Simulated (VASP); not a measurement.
# Co (Fm-3m) in VASP: single point with PBE

Aim: the single point of Co with PBE.

Program: VASP 6.6.1. These are calculated values, not measurements. Logs are shortened: lines on timing, memory, paths and dates and some standing lists are left out, and cuts for length are marked.

## Step 1: The cell of the first run

The structure is cubic, space group Fm-3m (No. 225). The conventional cell has a = 4.120 Å, b = 4.120 Å, c = 4.120 Å, α = 90.00°, β = 90.00°, γ = 90.00°. Co (site symmetry m-3m) has 12 Co at 2.91 Å within 3.8 Å.

## Step 2: Single point, PBE, collinear spin, ferromagnetic start

The input, INCAR:

```
ALGO     = Normal         # electronic algorithm
EDIFF    = 1E-6           # SCF threshold, eV
ENCUT    = 520            # plane-wave cutoff, eV
GGA      = PE             # functional
ISIF     = 2              # what is computed and relaxed
ISMEAR   = 0              # smearing method
ISPIN    = 2              # spin polarisation
LASPH    = True           # aspherical terms in the spheres
LCHARG   = False          # write CHGCAR
LMAXMIX  = 4              # l up to which the mixer works
LORBIT   = 11             # projections on sites
LREAL    = False          # projectors in reciprocal space
LWAVE    = False          # write WAVECAR
MAGMOM   = 3              # initial moments
NBANDS   = 14             # bands
NELM     = 150            # most SCF steps
PREC     = Accurate       # precision mode
SIGMA    = 0.1            # smearing width, eV
```

The input, KPOINTS:

```
k-points
0
Gamma
  8 8 8
```

The input, POSCAR:

```
Co
1.0
    0.0000000000      2.0599454364      2.0599454364
    2.0599454364      0.0000000000      2.0599454364
    2.0599454364      2.0599454364      0.0000000000
Co
1
Direct
    0.0000000000      0.0000000000      0.0000000000
```

Potentials or basis: VASP PAW PBE potentials, release 64 (Co).

Command:

```console
> cat potpaw_PBE.64/Co/POTCAR > POTCAR
> mpirun -np 1 vasp_std > vasp.out
```

OUTCAR:

```text
EDIFF = 1E-6
   ENCUT = 520
   GGA = PE
   ISIF = 2
   ISMEAR = 0
   ISPIN = 2
   LASPH = True
   LORBIT = 11
   LREAL = False
   NELM = 150
   PREC = Accurate

 ion  position               nearest neighbor table
   1  0.000  0.000  0.000-

  LATTYP: Found a face centered cubic cell.
 ALAT       =     4.1198908728

  Lattice vectors:

 A1 = (   0.0000000000,   2.0599454364,   2.0599454364)
 A2 = (   2.0599454364,   0.0000000000,   2.0599454364)
 A3 = (   2.0599454364,   2.0599454364,   0.0000000000)

Analysis of symmetry for initial positions (statically):
=====================================================================
 Subroutine PRICEL returns:
 Original cell was already a primitive cell.

 Routine SETGRP: Setting up the symmetry group for a
 face centered cubic supercell.

 Subroutine GETGRP returns: Found 48 space group operations
 (whereof 48 operations were pure point group operations)
 out of a pool of 48 trial point group operations.

The static configuration has the point symmetry O_h .

Analysis of symmetry for dynamics (positions and initial velocities):
=====================================================================
 Subroutine PRICEL returns:
 Original cell was already a primitive cell.

 Routine SETGRP: Setting up the symmetry group for a
 face centered cubic supercell.

 Subroutine GETGRP returns: Found 48 space group operations
 (whereof 48 operations were pure point group operations)
 out of a pool of 48 trial point group operations.

The dynamic configuration has the point symmetry O_h .

Analysis of structural, dynamic, and magnetic symmetry:
=====================================================================
 Subroutine PRICEL returns:
 Original cell was already a primitive cell.

 Routine SETGRP: Setting up the symmetry group for a
 face centered cubic supercell.

 Subroutine GETGRP returns: Found 48 space group operations
 (whereof 48 operations were pure point group operations)
 out of a pool of 48 trial point group operations.

The overall configuration has the point symmetry O_h .

 Subroutine INISYM returns: Found 48 space group operations
 (whereof 48 operations are pure point group operations),
 and found     1 'primitive' translations

----------------------------------------------------------------------------------------

                                     Primitive cell

  volume of cell :      17.4822

  direct lattice vectors                    reciprocal lattice vectors
     0.000000000  2.059945436  2.059945436    -0.242724876  0.242724876  0.242724876
     2.059945436  0.000000000  2.059945436     0.242724876 -0.242724876  0.242724876
     2.059945436  2.059945436  0.000000000     0.242724876  0.242724876 -0.242724876

  length of vectors
     2.913202774  2.913202774  2.913202774     0.420411817  0.420411817  0.420411817

  position of ions in fractional coordinates (direct lattice)
     0.000000000  0.000000000  0.000000000

  ion indices of the primitive-cell ions
   primitive index   ion index
                 1           1

----------------------------------------------------------------------------------------

 KPOINTS: k-points

Automatic generation of k-mesh.
 Grid dimensions read from file:
 generate k-points for:    8    8    8

 Generating k-lattice:

  Cartesian coordinates                     Fractional coordinates (reciprocal lattice)
    -0.030340609  0.030340609  0.030340609     0.125000000  0.000000000  0.000000000
     0.030340609 -0.030340609  0.030340609     0.000000000  0.125000000  0.000000000
     0.030340609  0.030340609 -0.030340609     0.000000000  0.000000000  0.125000000

  Length of vectors
     0.052551477  0.052551477  0.052551477

  Shift w.r.t. Gamma in fractional coordinates (k-lattice)
     0.000000000  0.000000000  0.000000000

 Subroutine IBZKPT returns following result:
 ===========================================

 Found     29 irreducible k-points:

 Following reciprocal coordinates:
            Coordinates               Weight
  0.000000  0.000000  0.000000      1.000000
  0.125000  0.000000  0.000000      8.000000
  0.250000  0.000000  0.000000      8.000000
  0.375000  0.000000  0.000000      8.000000
  0.500000  0.000000  0.000000      4.000000
  0.125000  0.125000  0.000000      6.000000
[... 16 lines left out ...]
  0.500000  0.250000  0.125000     48.000000
 -0.375000  0.250000  0.125000     24.000000
 [... further k-points ...]
   k-points           NKPTS =     29   k-points in BZ     NKDIM =     29   number of bands    NBANDS=     14
   number of dos      NEDOS =    301   number of ions     NIONS =      1
   total plane-waves  NPLWV =  13824
   dimension x,y,z NGX =    24 NGY =   24 NGZ =   24
   dimension x,y,z NGXF=    48 NGYF=   48 NGZF=   48
   ions per type =               1
   NGX,Y,Z   is equivalent  to a cutoff of  13.70, 13.70, 13.70 a.u.
   NGXF,Y,Z  is equivalent  to a cutoff of  27.39, 27.39, 27.39 a.u.
 SYSTEM =  unknown system
   PREC   = accura    normal or accurate (medium, high low for compatibility)
   ISTART =      0    job   : 0-new  1-cont  2-samecut
   ICHARG =      2    charge: 1-file 2-atom 10-const
   ISPIN  =      2    spin polarized calculation?
   LNONCOLLINEAR =      F non collinear calculations
   LSORBIT =      F    spin-orbit coupling
   LASPH  =      T    aspherical Exc in radial PAW
   ENCUT  =  520.0 eV  38.22 Ry    6.18 a.u.   5.42  5.42  5.42*2*pi/ulx,y,z
   NELM   =    150;   NELMIN=  2; NELMDL= -5     # of ELM steps
   EDIFF  = 0.1E-05   stopping-criterion for ELM
   LREAL  =      F    real-space projection
   EDIFFG = 0.1E-04   stopping-criterion for IOM
   NSW    =      0    number of steps for IOM
   IBRION =     -1    ionic relax: 0-MD 1-quasi-New 2-CG
   NFREE  =      0    steps in history (QN), initial steepest desc. (CG)
   ISIF   =      2    stress and relaxation
   ISYM   =      2    0-nonsym 1-usesym 2-fastsym
   POTIM  = 0.5000    time-step for ionic-motion
   TEBEG  =    0.0;   TEEND  =   0.0 temperature during run
   PSTRESS=    0.0 pullay stress
   NELECT =       9.0000    total number of electrons
   NUPDOWN=      -1.0000    fix difference up-down
   EMIN   =  10.00;   EMAX   =-10.00  energy-range for DOS
   EFERMI =   0.00;   METHOD = LEGACY
   ISMEAR =     0;   SIGMA  =   0.10  broadening in eV -4-tet -1-fermi 0-gaus
   EFERMI_NEDOS =   21; number of points for ismear=-14 and -15
   IALGO  =     38    algorithm
   IMIX   =      4    mixing-type and parameters
     AMIX     =   0.40;   BMIX     =  1.00
     AMIX_MAG =   1.60;   BMIX_MAG =  1.00
  volume/ion in A,a.u.               =      17.48       117.98
  Fermi-wavevector in a.u.,A,eV,Ry     =   1.312069  2.479451 23.422764  1.721525
  Thomas-Fermi vector in A             =   2.442487
   LORBIT       =     11    0 simple, 1 ext, 2 COOP (PROOUT), +10 PAW based schemes
   GGA     = PE    functional components
   LHFCALC =     F    Hartree Fock is set to
   AEXX    =    0.0000 exact exchange contribution
   IVDW    =     0    specifies the selected vdW correction
   LEPSILON=     F    determine dielectric tensor
   LRPA    =     F    only Hartree local field effects (RPA)
 spin polarized calculation
 Gauss-broadening in eV      SIGMA  =   0.10
  energy-cutoff  :      520.00
  volume of cell :       17.48
 maximum number of plane-waves:       489
 NGX is ok and might be reduce to    24
   NGX = 11   NGY = 11   NGZ = 11

 number of electron       9.0000004 magnetization       1.9800145

 Free energy of the ion-electron system (eV)
  ---------------------------------------------------
  ext. energy  EPLUGINS =         0.00000000
  ---------------------------------------------------
  free energy    TOTEN  =        -5.97742095 eV

  energy without entropy =       -5.96623337  energy(sigma->0) =       -5.97182716

 E-fermi :   5.0381     XC(G=0): -10.8458

 val. band max:        5.0317861410   @ k =   0.5000   0.0000   0.0000
 cond. band min:       5.0625955643   @ k =  -0.2500   0.2500   0.0000
 fundamental gap:      0.0308094233
 Fermi energy:         5.0381003849

 spin component 1

 k-point     1 :       0.0000    0.0000    0.0000
  band No.  band energies     occupation
      1      -1.5367      1.00000
      2       2.6874      1.00000
      3       2.6874      1.00000
      4       2.6874      1.00000
      5       2.8795      1.00000
      6       2.8795      1.00000
      7      24.0290      0.00000
      8      24.9154      0.00000
      9      24.9154      0.00000
     10      24.9154      0.00000
     11      27.3578      0.00000
     12      27.3578      0.00000
     13      27.3578      0.00000
     14      30.5162      0.00000
[... 375 lines left out ...]
 k-point    24 :      -0.3750    0.2500    0.1250
  band No.  band energies     occupation
      1       1.9261      1.00000
      2       2.0979      1.00000
      3       2.7221      1.00000
      4       2.7534      1.00000
      5       3.5137      1.00000
      6       7.1505      0.00000
      7       8.3497      0.00000
      8      16.4737      0.00000
      9      16.6722      0.00000
     10      23.9999      0.00000
     11      26.9048      0.00000
     12      33.0243      0.00000
     13      33.8176      0.00000
     14      34.0322      0.00000

 [... further k-points ...]

 spin component 2

 k-point     1 :       0.0000    0.0000    0.0000
  band No.  band energies     occupation
      1      -1.5232      1.00000
      2       4.4097      1.00000
      3       4.4097      1.00000
      4       4.4097      1.00000
      5       5.4415      0.00000
      6       5.4415      0.00000
      7      23.5822      0.00000
      8      25.3217      0.00000
      9      25.3218      0.00000
     10      25.3218      0.00000
     11      27.5344      0.00000
     12      27.5344      0.00000
     13      27.5345      0.00000
     14      30.0231      0.00000
[... 375 lines left out ...]
 k-point    24 :      -0.3750    0.2500    0.1250
  band No.  band energies     occupation
      1       3.1473      1.00000
      2       4.0225      1.00000
      3       4.2497      1.00000
      4       4.9710      0.82881
      5       5.6136      0.00000
      6       7.8144      0.00000
      7       9.1513      0.00000
      8      16.8647      0.00000
      9      16.9476      0.00000
     10      24.0522      0.00000
     11      27.0983      0.00000
     12      33.0019      0.00000
     13      33.9949      0.00000
     14      34.4066      0.00000

 [... further k-points ...]
[... 5 lines left out ...]
  --------------------------------------------------------------------------------------
  -------------------------------------------------------------------------------------
  Total       -3.3374521     -3.3374521     -3.3374521      0.0000000     -0.0000000      0.0000000
  in kB     -305.8640780   -305.8640780   -305.8640780      0.0000000     -0.0000000      0.0000000
  external PRESSURE =    -305.8640780 kB  Pullay stress =       0.0000000 kB

 VOLUME and BASIS-vectors are now :
 -----------------------------------------------------------------------------
  energy-cutoff  :      520.00
  volume of cell :       17.48
      direct lattice vectors                 reciprocal lattice vectors
     0.000000000  2.059945436  2.059945436    -0.242724876  0.242724876  0.242724876
     2.059945436  0.000000000  2.059945436     0.242724876 -0.242724876  0.242724876
     2.059945436  2.059945436  0.000000000     0.242724876  0.242724876 -0.242724876

 POSITION                                       TOTAL-FORCE (eV/Angst)
 -----------------------------------------------------------------------------------
      0.00000      0.00000      0.00000         0.000000      0.000000      0.000000
 -----------------------------------------------------------------------------------
    total drift:                               -0.000000      0.000000     -0.000000

  FREE ENERGIE OF THE ION-ELECTRON SYSTEM (eV)
  ---------------------------------------------------
  free  energy   TOTEN  =        -5.9774209503 eV

  energy  without entropy=       -5.9662333713  energy(sigma->0) =       -5.97182716

 total charge

# of ion       s       p       d       tot
------------------------------------------
    1        0.353   0.238   7.089   7.680

 magnetization (x)

# of ion       s       p       d       tot
------------------------------------------
    1        0.003  -0.028   2.079   2.054
```

Wall time 6.8 s (1 thread of Intel Xeon 6975P-C (Granite Rapids), shared host); peak memory 0.14 GiB.

Results:

| Property | Result |
| --- | --- |
| Free energy | -5.9774 eV |
| Pressure | -30.6 GPa |
| Net moment | 1.98 μB per cell |
| Site moments | Co +2.05 μB |
| Valence electrons inside the program's atomic spheres | Co 7.68 |

Levels at points of the mesh, in eV from the Fermi level:
Spin up:
| k point | band 3 | band 4 | band 5 | band 6 | band 7 | band 8 | band 9 | band 10 |
| --- | --- | --- | --- | --- | --- | --- | --- | --- |
| (0.00, 0.00, 0.00) | -2.35 | -2.35 | -2.16 | -2.16 | 18.99 | 19.88 | 19.88 | 19.88 |
| (0.50, 0.00, 0.00) | -2.59 | -1.54 | -1.54 | 0.09 | 2.81 | 17.25 | 17.25 | 17.76 |
| (0.50, 0.50, 0.00) | -1.80 | -1.33 | -1.33 | 1.93 | 5.42 | 10.64 | 10.64 | 14.45 |
Spin down:
```csv
k point,band 2,band 3,band 4,band 5,band 6,band 7
"(0.00, 0.00, 0.00)",-0.63,-0.63,-0.63,0.40,0.40,18.54
"(0.50, 0.00, 0.00)",-0.48,-0.48,-0.01,0.66,0.66,3.81
"(0.50, 0.50, 0.00)",-1.77,0.59,0.59,0.85,1.87,6.38
```
